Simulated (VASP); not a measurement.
# Ba3Bi2 (P6mm) in VASP: single point with PBE

Aim: the single point of Ba3Bi2 with PBE.

Everything below comes from runs of VASP 6.6.1. Logs are shortened: lines on timing, memory, paths and dates and some standing lists are left out, and cuts for length are marked.

## Step 1: The cell of the first run

Symmetry: P6mm, No. 183, hexagonal system. Conventional cell: a = 6.507 Å, b = 6.507 Å, c = 6.985 Å, α = 90.00°, β = 90.00°, γ = 120.00°. Within 4.6 Å of Ba (site symmetry 3m) lie 2 Bi at 3.48 to 3.50 Å and 3 Ba at 3.76 Å. Within 4.9 Å of Ba (site symmetry 6mm) lie 6 Bi at 3.76 Å. Within 4.6 Å of Bi (site symmetry 3m) lie 5 Ba at 3.48 to 3.76 Å and 3 Bi at 3.76 Å.

The cell was generated, and may not be a known phase.

## Step 2: Single point, PBE

File INCAR:

```
PREC = Accurate
ENCUT = 500
EDIFF = 1E-6
ISMEAR = 0
SIGMA = 0.2
LREAL = F
LASPH = T
NELM = 120
ALGO = Normal
ISIF = 2
LWAVE = F
LCHARG = F
GGA = PE
NBANDS = 38
GGA_COMPAT = F
```

File KPOINTS:

```
Automatic mesh
0
Gamma
  3 3 2
```

File POSCAR:

```
Ba3Bi2
1.0
    6.5074501090      0.0000000000      0.0000000000
   -3.2537250545      5.6356171083      0.0000000000
    0.0000000000      0.0000000000      6.9846832613
Ba Bi
3 2
Direct
    0.3333333333      0.6666666667      0.3099643148
    0.6666666667      0.3333333333      0.3099643148
    0.0000000000      0.0000000000      0.8126823390
    0.3333333333      0.6666666667      0.8112403107
    0.6666666667      0.3333333333      0.8112403107
```

Potentials or basis: VASP PAW PBE potentials, release 64 (Ba_sv, Bi_d).

Command:

```bash
cat potpaw_PBE.64/Ba_sv/POTCAR potpaw_PBE.64/Bi_d/POTCAR > POTCAR
mpirun -np 1 vasp_std > vasp.out
```

OUTCAR:

```text
PREC = Accurate
   ENCUT = 500
   EDIFF = 1E-6
   ISMEAR = 0
   LREAL = F
   LASPH = T
   NELM = 120
   ISIF = 2
   GGA = PE

 ion  position               nearest neighbor table
   1  0.333  0.667  0.310-   4 3.48   4 3.50   2 3.76   2 3.76   2 3.76
   2  0.667  0.333  0.310-   5 3.48   5 3.50   1 3.76   1 3.76   1 3.76
   3  0.000  0.000  0.813-   4 3.76   5 3.76   5 3.76   4 3.76   5 3.76   4 3.76
   4  0.333  0.667  0.811-   1 3.48   1 3.50   5 3.76   5 3.76   5 3.76   3 3.76   3 3.76   3 3.76

   5  0.667  0.333  0.811-   2 3.48   2 3.50   4 3.76   4 3.76   4 3.76   3 3.76   3 3.76   3 3.76

  LATTYP: Found a hexagonal cell.
 ALAT       =     6.5074501090
 C/A-ratio  =     1.0733364289

  Lattice vectors:

 A1 = (   6.5074501090,   0.0000000000,   0.0000000000)
 A2 = (  -3.2537250545,   5.6356171083,   0.0000000000)
 A3 = (   0.0000000000,   0.0000000000,   6.9846832613)

Analysis of symmetry for initial positions (statically):
=====================================================================
 Subroutine PRICEL returns:
 Original cell was already a primitive cell.

 Routine SETGRP: Setting up the symmetry group for a
 hexagonal supercell.

 Subroutine GETGRP returns: Found 12 space group operations
 (whereof 12 operations were pure point group operations)
 out of a pool of 24 trial point group operations.

The static configuration has the point symmetry C_6v.

Analysis of symmetry for dynamics (positions and initial velocities):
=====================================================================
 Subroutine PRICEL returns:
 Original cell was already a primitive cell.

 Routine SETGRP: Setting up the symmetry group for a
 hexagonal supercell.

 Subroutine GETGRP returns: Found 12 space group operations
 (whereof 12 operations were pure point group operations)
 out of a pool of 24 trial point group operations.

The dynamic configuration has the point symmetry C_6v.

 Subroutine INISYM returns: Found 12 space group operations
 (whereof 12 operations are pure point group operations),
 and found     1 'primitive' translations

----------------------------------------------------------------------------------------

                                     Primitive cell

[... 75 lines left out ...]
   ENCUT  =  500.0 eV  36.75 Ry    6.06 a.u.  11.86 11.86 12.73*2*pi/ulx,y,z
   NELM   =    120;   NELMIN=  2; NELMDL= -5     # of ELM steps
   EDIFF  = 0.1E-05   stopping-criterion for ELM
   LREAL  =      F    real-space projection
   EDIFFG = 0.1E-04   stopping-criterion for IOM
   NSW    =      0    number of steps for IOM
   IBRION =     -1    ionic relax: 0-MD 1-quasi-New 2-CG
   NFREE  =      0    steps in history (QN), initial steepest desc. (CG)
   ISIF   =      2    stress and relaxation
   ISYM   =      2    0-nonsym 1-usesym 2-fastsym
   POTIM  = 0.5000    time-step for ionic-motion
   TEBEG  =    0.0;   TEEND  =   0.0 temperature during run
   PSTRESS=    0.0 pullay stress
   NELECT =      60.0000    total number of electrons
   NUPDOWN=      -1.0000    fix difference up-down
   EMIN   =  10.00;   EMAX   =-10.00  energy-range for DOS
   EFERMI =   0.00;   METHOD = LEGACY
   ISMEAR =     0;   SIGMA  =   0.20  broadening in eV -4-tet -1-fermi 0-gaus
   EFERMI_NEDOS =   21; number of points for ismear=-14 and -15
   IALGO  =     38    algorithm
   IMIX   =      4    mixing-type and parameters
     AMIX     =   0.40;   BMIX     =  1.00
     AMIX_MAG =   1.60;   BMIX_MAG =  1.00
  volume/ion in A,a.u.               =      51.23       345.72
  Fermi-wavevector in a.u.,A,eV,Ry     =   1.009157  1.907031 13.856154  1.018399
  Thomas-Fermi vector in A             =   2.142068
   LORBIT       =      0    0 simple, 1 ext, 2 COOP (PROOUT), +10 PAW based schemes
   GGA     = PE    functional components
   LHFCALC =     F    Hartree Fock is set to
   AEXX    =    0.0000 exact exchange contribution
   IVDW    =     0    specifies the selected vdW correction
   LEPSILON=     F    determine dielectric tensor
   LRPA    =     F    only Hartree local field effects (RPA)
 non-spin polarized calculation
 Gauss-broadening in eV      SIGMA  =   0.20
  energy-cutoff  :      500.00
  volume of cell :      256.15
 maximum number of plane-waves:      6534
 NGX is ok and might be reduce to    48

 number of electron      60.0000009 magnetization

 Free energy of the ion-electron system (eV)
  ---------------------------------------------------
  ext. energy  EPLUGINS =         0.00000000
  ---------------------------------------------------
  free energy    TOTEN  =       -14.51508778 eV

  energy without entropy =      -14.35135894  energy(sigma->0) =      -14.43322336

 E-fermi :   2.8686     XC(G=0):  -7.9563

 val. band max:        2.7491259442   @ k =   0.3333   0.0000   0.0000
 cond. band min:       2.9630960805   @ k =   0.3333   0.0000   0.5000
 fundamental gap:      0.2139701364
 Fermi energy:         2.8685664042

 k-point     1 :       0.0000    0.0000    0.0000
  band No.  band energies     occupation
      1     -26.1919      2.00000
      2     -26.0363      2.00000
      3     -25.8461      2.00000
      4     -19.4492      2.00000
      5     -19.4492      2.00000
      6     -19.4271      2.00000
[... 235 lines left out ...]
     37       4.5593      0.00000
     38       5.1255      0.00000

------------------------ aborting loop because EDIFF is reached ----------------------------------------

  FORCE on cell =-STRESS in cart. coord.  units (eV):
  Direction    XX          YY          ZZ          XY          YZ          ZX
  --------------------------------------------------------------------------------------
  -------------------------------------------------------------------------------------
  Total        0.6174932      0.6174932     -0.0862076      0.0000000     -0.0000000     -0.0000000
  in kB        3.8622798      3.8622798     -0.5392091      0.0000000     -0.0000000     -0.0000000
  external PRESSURE =       2.3951168 kB  Pullay stress =       0.0000000 kB

 VOLUME and BASIS-vectors are now :
 -----------------------------------------------------------------------------
  energy-cutoff  :      500.00
  volume of cell :      256.15
      direct lattice vectors                 reciprocal lattice vectors
     6.507450109  0.000000000  0.000000000     0.153670022  0.088721428  0.000000000
    -3.253725054  5.635617108  0.000000000     0.000000000  0.177442857  0.000000000
     0.000000000  0.000000000  6.984683261     0.000000000  0.000000000  0.143170415

 POSITION                                       TOTAL-FORCE (eV/Angst)
 -----------------------------------------------------------------------------------
     -0.00000      3.75708      2.16500        -0.000000     -0.000000      0.031717
      3.25373      1.87854      2.16500         0.000000      0.000000      0.031717
      0.00000      0.00000      5.67633        -0.000000      0.000000     -0.007285
     -0.00000      3.75708      5.66626        -0.000000      0.000000     -0.028075
      3.25373      1.87854      5.66626         0.000000      0.000000     -0.028075
 -----------------------------------------------------------------------------------
    total drift:                                0.000000      0.000000     -0.001546

  FREE ENERGIE OF THE ION-ELECTRON SYSTEM (eV)
  ---------------------------------------------------
  free  energy   TOTEN  =       -14.5150877787 eV

  energy  without entropy=      -14.3513589401  energy(sigma->0) =      -14.43322336
```

OSZICAR:

```text
N       E                     dE             d eps       ncg     rms          rms(c)
DAV:   1     0.597193995225E+03    0.59719E+03   -0.26896E+04   456   0.142E+03
DAV:   2     0.444138372996E+02   -0.55278E+03   -0.54080E+03   558   0.368E+02
DAV:   3    -0.122901113367E+02   -0.56704E+02   -0.55899E+02   640   0.134E+02
DAV:   4    -0.148494435717E+02   -0.25593E+01   -0.25373E+01   648   0.292E+01
DAV:   5    -0.149938350034E+02   -0.14439E+00   -0.14404E+00   674   0.573E+00    0.463E+00
DAV:   6    -0.146278476956E+02    0.36599E+00   -0.38219E+00   584   0.276E+00    0.298E+00
DAV:   7    -0.145184381415E+02    0.10941E+00   -0.56022E-01   552   0.217E+00    0.162E+00
DAV:   8    -0.145135450248E+02    0.48931E-02   -0.11851E-01   554   0.189E+00    0.345E-01
DAV:   9    -0.145148472602E+02   -0.13022E-02   -0.21600E-02   572   0.639E-01    0.171E-01
DAV:  10    -0.145150106128E+02   -0.16335E-03   -0.35704E-03   580   0.228E-01    0.361E-02
DAV:  11    -0.145150885333E+02   -0.77921E-04   -0.26165E-04   674   0.534E-02    0.213E-02
DAV:  12    -0.145150876919E+02    0.84141E-06   -0.82037E-05   612   0.369E-02    0.389E-03
DAV:  13    -0.145150877787E+02   -0.86810E-07   -0.56065E-06   470   0.110E-02
   1 F= -.14515088E+02 E0= -.14433223E+02  d E =-.163729E+00
```

stdout:

```text
POSCAR found type information on POSCAR BaBi
 POSCAR found :  2 types and       5 ions
 scaLAPACK will be used
 LDA part: xc-table for (Slater+PW92), standard interpolation
 POSCAR, INCAR and KPOINTS ok, starting setup
 FFT: planning ... GRIDC
 FFT: planning ... GRID_SOFT
 FFT: planning ... GRID
 WAVECAR not read
 entering main loop
```

Wall time 82 s (1 thread of Intel Xeon 8481C, shared host); peak memory 0.35 GiB.

Results:

| Quantity | Value |
| --- | --- |
| Free energy | -14.5151 eV |
| Pressure | 0.2 GPa |
| Largest force | 0.032 eV/Å |
| Band gap on the k mesh | zero (bands 30 and 31 overlap by 0.07 eV) |

Forces on the atoms (eV/Å):
```
Ba   0.000  0.000  0.032
Ba   0.000  0.000  0.032
Ba   0.000  0.000 -0.007
Bi   0.000  0.000 -0.028
Bi   0.000  0.000 -0.028
```

Caveat: the k points lie up to 0.45 Å⁻¹ apart; spin-orbit coupling is left out, which moves the levels of the heavy elements.

The gap in the log of VASP goes by the Fermi energy; the results here count the filled bands.